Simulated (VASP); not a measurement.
# Ti3TeSe3Cl (R3m) in VASP: single point with BLYP

Aim: the single point of Ti3TeSe3Cl with BLYP.

Everything below comes from runs of VASP 6.6.1. Logs are shortened: lines on timing, memory, paths and dates and some standing lists are left out, and cuts for length are marked.

## (1) The cell of the first run

It takes space group R3m (No. 160, trigonal). Conventional cell: a = 7.703 Å, b = 7.703 Å, c = 10.885 Å, α = 90.00°, β = 90.00°, γ = 120.00°. Te (site symmetry 3m) has 3 Se at 2.50 Å within 3.3 Å. Cl (site symmetry 3m) has 3 Ti at 2.54 Å and 3 Se at 3.41 Å and 1 Te at 3.49 Å within 3.5 Å. Se (site symmetry m) has 3 Ti at 2.41 to 2.47 Å and 1 Te at 2.50 Å within 3.2 Å. Within 3.3 Å of Ti (site symmetry m) lie 3 Se at 2.41 to 2.47 Å and 1 Cl at 2.54 Å and 2 Ti at 3.30 Å.

## (2) Single point, BLYP

Contents of INCAR:

```
AGGAC = 1.0
AGGAX = 1.0
ALDAC = 0.0
ALDAX = 1.0
ALGO = Normal
EDIFF = 1E-6
ENCUT = 500
GGA = B5
GGA_COMPAT = False
ISIF = 2
ISMEAR = -1
LASPH = True
LCHARG = False
LREAL = False
LWAVE = False
NBANDS = 44
NELM = 120
PREC = Accurate
SIGMA = 0.1
```

Contents of KPOINTS:

```
k-points
0
Gamma
  6 6 6
```

Contents of POSCAR:

```
Ti3TeSe3Cl
1.0
    3.8516385800      2.2237465900      3.6282104900
   -3.8516385800      2.2237465900      3.6282104900
    0.0000000000     -4.4474931900      3.6282104900
Te Cl Se Ti
1 1 3 3
Direct
    0.2500000000      0.2500000000      0.2500000000
    0.5705000000      0.5705000000      0.5705000000
    0.9743700000      0.4656200000      0.9743700000
    0.9743700000      0.9743700000      0.4656200000
    0.4656200000      0.9743700000      0.9743700000
    0.7698400000      0.1981100000      0.7698400000
    0.7698400000      0.7698400000      0.1981100000
    0.1981100000      0.7698400000      0.7698400000
```

Potentials or basis: VASP PAW PBE potentials, release 64 (Te, Cl, Se, Ti_sv).

Run with:

```
$ cat potpaw_PBE.64/Te/POTCAR potpaw_PBE.64/Cl/POTCAR potpaw_PBE.64/Se/POTCAR potpaw_PBE.64/Ti_sv/POTCAR > POTCAR
$ mpirun -np 1 vasp_std > vasp.out
```

OUTCAR:

```text
EDIFF = 1E-6
   ENCUT = 500
   GGA = B5
   ISIF = 2
   ISMEAR = -1
   LASPH = True
   LREAL = False
   NELM = 120
   PREC = Accurate

 ion  position               nearest neighbor table
   1  0.250  0.250  0.250-   3 2.50   5 2.50   4 2.50
   2  0.571  0.571  0.571-   6 2.54   8 2.54   7 2.54
   3  0.974  0.466  0.974-   7 2.41   8 2.41   6 2.47   1 2.50
   4  0.974  0.974  0.466-   6 2.41   8 2.41   7 2.47   1 2.50
   5  0.466  0.974  0.974-   7 2.41   6 2.41   8 2.47   1 2.50
   6  0.770  0.198  0.770-   4 2.41   5 2.41   3 2.47   2 2.54
   7  0.770  0.770  0.198-   3 2.41   5 2.41   4 2.47   2 2.54
   8  0.198  0.770  0.770-   4 2.41   3 2.41   5 2.47   2 2.54

  LATTYP: Found a trigonal (rhomboedric) cell.
 ALAT       =     5.7396957267
 COS(alpha) =     0.0993748255

  Lattice vectors:

 A1 = (   3.8516385800,   2.2237465900,   3.6282104900)
 A2 = (  -3.8516385800,   2.2237465900,   3.6282104900)
 A3 = (   0.0000000000,  -4.4474931900,   3.6282104900)

Analysis of symmetry for initial positions (statically):
=====================================================================
 Subroutine PRICEL returns:
 Original cell was already a primitive cell.

 Routine SETGRP: Setting up the symmetry group for a
 trigonal (rhombohedral) supercell.

 Subroutine GETGRP returns: Found  6 space group operations
 (whereof  6 operations were pure point group operations)
 out of a pool of 12 trial point group operations.

The static configuration has the point symmetry C_3v.

Analysis of symmetry for dynamics (positions and initial velocities):
=====================================================================
 Subroutine PRICEL returns:
 Original cell was already a primitive cell.

 Routine SETGRP: Setting up the symmetry group for a
 trigonal (rhombohedral) supercell.

 Subroutine GETGRP returns: Found  6 space group operations
 (whereof  6 operations were pure point group operations)
 out of a pool of 12 trial point group operations.

The dynamic configuration has the point symmetry C_3v.

 Subroutine INISYM returns: Found  6 space group operations
 (whereof  6 operations are pure point group operations),
 and found     1 'primitive' translations

----------------------------------------------------------------------------------------

                                     Primitive cell
[... 106 lines left out ...]
   NSW    =      0    number of steps for IOM
   IBRION =     -1    ionic relax: 0-MD 1-quasi-New 2-CG
   NFREE  =      0    steps in history (QN), initial steepest desc. (CG)
   ISIF   =      2    stress and relaxation
   ISYM   =      2    0-nonsym 1-usesym 2-fastsym
   POTIM  = 0.5000    time-step for ionic-motion
   TEBEG  =    0.0;   TEEND  =   0.0 temperature during run
   PSTRESS=    0.0 pullay stress
   NELECT =      67.0000    total number of electrons
   NUPDOWN=      -1.0000    fix difference up-down
   EMIN   =  10.00;   EMAX   =-10.00  energy-range for DOS
   EFERMI =   0.00;   METHOD = LEGACY
   ISMEAR =    -1;   SIGMA  =   0.10  broadening in eV -4-tet -1-fermi 0-gaus
   EFERMI_NEDOS =   21; number of points for ismear=-14 and -15
   IALGO  =     38    algorithm
   IMIX   =      4    mixing-type and parameters
     AMIX     =   0.40;   BMIX     =  1.00
     AMIX_MAG =   1.60;   BMIX_MAG =  1.00
  volume/ion in A,a.u.               =      23.31       157.28
  Fermi-wavevector in a.u.,A,eV,Ry     =   1.163880  2.199415 18.430682  1.354617
  Thomas-Fermi vector in A             =   2.300425
   LORBIT       =      0    0 simple, 1 ext, 2 COOP (PROOUT), +10 PAW based schemes
   GGA     = B5    functional components
   LHFCALC =     F    Hartree Fock is set to
   AEXX    =    0.0000 exact exchange contribution
   IVDW    =     0    specifies the selected vdW correction
   LEPSILON=     F    determine dielectric tensor
   LRPA    =     F    only Hartree local field effects (RPA)
 non-spin polarized calculation
  energy-cutoff  :      500.00
  volume of cell :      186.46
 maximum number of plane-waves:      4758
 NGX is ok and might be reduce to    42

 number of electron      66.9999993 magnetization

 Free energy of the ion-electron system (eV)
  ---------------------------------------------------
  ext. energy  EPLUGINS =         0.00000000
  ---------------------------------------------------
  free energy    TOTEN  =       -35.26182597 eV

  energy without entropy =      -34.90926374  energy(sigma->0) =      -35.08554486

 E-fermi :   6.5006     XC(G=0):  -9.0655

 val. band max:        6.4962784460   @ k =  -0.3333   0.5000   0.3333
 cond. band min:       6.5005664502   @ k =   0.5000   0.5000   0.5000
 fundamental gap:      0.0042880042
 Fermi energy:         6.5005524600

 k-point     1 :       0.0000    0.0000    0.0000
  band No.  band energies     occupation
      1     -50.6237      2.00000
      2     -50.6158      2.00000
      3     -50.6158      2.00000
      4     -27.1716      2.00000
      5     -27.1716      2.00000
      6     -27.1348      2.00000
[... 1117 lines left out ...]
     43       8.3401      0.00000
     44       8.7071      0.00000

 [... further k-points ...]

------------------------ aborting loop because EDIFF is reached ----------------------------------------

  FORCE on cell =-STRESS in cart. coord.  units (eV):
  Direction    XX          YY          ZZ          XY          YZ          ZX
  --------------------------------------------------------------------------------------
  -------------------------------------------------------------------------------------
  Total       13.4443997     13.4444242     19.0314933      0.0000000     -0.0000000      0.0000000
  in kB      115.5253916    115.5256017    163.5343161      0.0000000     -0.0000002      0.0000000
  external PRESSURE =     131.5284365 kB  Pullay stress =       0.0000000 kB

 VOLUME and BASIS-vectors are now :
 -----------------------------------------------------------------------------
  energy-cutoff  :      500.00
  volume of cell :      186.46
      direct lattice vectors                 reciprocal lattice vectors
     3.851638580  2.223746590  3.628210490     0.129814880  0.074948588  0.091872656
    -3.851638580  2.223746590  3.628210490    -0.129814880  0.074948588  0.091872656
     0.000000000 -4.447493190  3.628210490     0.000000000 -0.149897175  0.091872656

 POSITION                                       TOTAL-FORCE (eV/Angst)
 -----------------------------------------------------------------------------------
      0.00000     -0.00000      2.72116        -0.000000     -0.000000      5.116519
      0.00000     -0.00000      6.20968        -0.000000      0.000000     -0.392028
      1.95952     -1.13133      8.75981        -1.028185      0.593623     -1.748280
      0.00000      2.26266      8.75981        -0.000000     -1.187247     -1.748280
     -1.95952     -1.13133      8.75981         1.028185      0.593623     -1.748280
      2.20210     -1.27138      6.30507        -0.394882      0.227985      0.173449
      0.00000      2.54277      6.30507        -0.000000     -0.455970      0.173449
     -2.20210     -1.27138      6.30507         0.394882      0.227985      0.173449
 -----------------------------------------------------------------------------------
    total drift:                               -0.000000     -0.000058      0.001423

  FREE ENERGIE OF THE ION-ELECTRON SYSTEM (eV)
  ---------------------------------------------------
  free  energy   TOTEN  =       -35.2618259716 eV

  energy  without entropy=      -34.9092637394  energy(sigma->0) =      -35.08554486
```

OSZICAR:

```text
N       E                     dE             d eps       ncg     rms          rms(c)
DAV:   1     0.786169381987E+03    0.78617E+03   -0.30529E+04  2840   0.148E+03
DAV:   2     0.759038903949E+02   -0.71027E+03   -0.68877E+03  2868   0.443E+02
DAV:   3    -0.278068374992E+02   -0.10371E+03   -0.10072E+03  4220   0.151E+02
DAV:   4    -0.389437234522E+02   -0.11137E+02   -0.11008E+02  4504   0.436E+01
DAV:   5    -0.397039055619E+02   -0.76018E+00   -0.75905E+00  4064   0.102E+01    0.224E+01
DAV:   6    -0.385561838039E+02    0.11477E+01   -0.62914E+01  4092   0.380E+01    0.132E+01
DAV:   7    -0.353306472536E+02    0.32255E+01   -0.21516E+01  3808   0.249E+01    0.761E+00
DAV:   8    -0.352571057216E+02    0.73542E-01   -0.15632E+00  3452   0.575E+00    0.441E+00
DAV:   9    -0.352625153899E+02   -0.54097E-02   -0.15802E-01  4476   0.161E+00    0.247E+00
DAV:  10    -0.352631952004E+02   -0.67981E-03   -0.57783E-02  3772   0.114E+00    0.456E-01
DAV:  11    -0.352617068543E+02    0.14883E-02   -0.99668E-03  3412   0.557E-01    0.178E-01
DAV:  12    -0.352617778968E+02   -0.71043E-04   -0.11945E-03  4268   0.131E-01    0.128E-01
DAV:  13    -0.352618210872E+02   -0.43190E-04   -0.13775E-04  3812   0.622E-02    0.306E-02
DAV:  14    -0.352618255613E+02   -0.44741E-05   -0.25645E-05  3872   0.235E-02    0.117E-02
DAV:  15    -0.352618259716E+02   -0.41035E-06   -0.31151E-06  2968   0.910E-03
   1 F= -.35261826E+02 E0= -.35085545E+02  d E =-.352562E+00
```

Run time: 5.9 min. Hardware: 1 thread of Intel Xeon 8481C, shared host; peak memory 0.41 GiB.

Results:

```yaml
Free_energy: -35.2618 eV
Pressure: 13.2 GPa
Largest_force: 5.117 eV/Å
Band_gap_on_the_k_mesh: zero (an odd number of electrons rules out a gap without spin polarisation)
```

Forces in eV/Å, atoms in the order of the input:
```
Te   0.000  0.000  5.117
Cl   0.000  0.000 -0.392
Se  -1.028  0.594 -1.748
Se   0.000 -1.187 -1.748
Se   1.028  0.594 -1.748
Ti  -0.395  0.228  0.173
Ti   0.000 -0.456  0.173
Ti   0.395  0.228  0.173
```

Caveat: the cell stands under pressure; the PAW data sets were made with another functional, which shifts forces and pressure a little; spin-orbit coupling is left out, which moves the levels of the heavy elements; an odd number of electrons without spin polarisation forces a metal; a magnetic or distorted state may lie lower; semilocal functionals often make such compounds metallic where correlation or magnetic order opens a gap, which also shifts bond lengths.
